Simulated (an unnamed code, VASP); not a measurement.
## Two plane-wave programs on Cu

```
Cu
1.0
     2.53410    0.00000    0.00000
    -1.26705    2.19459    0.00000
     0.00000    0.00000    4.11257
Cu
2
Direct
  0.33333 0.66667 0.25000
  0.66667 0.33333 0.75000
```

Alike in both runs: task single point; functional PBEsol; k mesh 16 × 16 × 9; occupations fermi-dirac, width 0.15 eV; no spin polarisation.

```csv
,VASP,unnamed code
version,VASP 6.6.1,unnamed code
potentials or method,"VASP PAW PBE potentials, release 64 (Cu), cutoff 520 eV","plane waves, PAW"
valence electrons in the cell,22,38
```

The unnamed code gave:

```
pressure (GPa)                                                : -1.5
traceless stress, the component that is largest in VASP (GPa) : 1.22
```

Q: What did VASP give for the same quantities?

A: Pressure (GPa): -0.8; traceless stress, the component that is largest in VASP (GPa): 1.19.

VASP's potentials were made for PBE, not for PBEsol. The functional is the same, so the differences come from potentials, cutoffs and numerics. VASP's potentials hold 22 valence electrons a cell and the unnamed code's 38, so a difference there can come from the potentials and not from the codes.
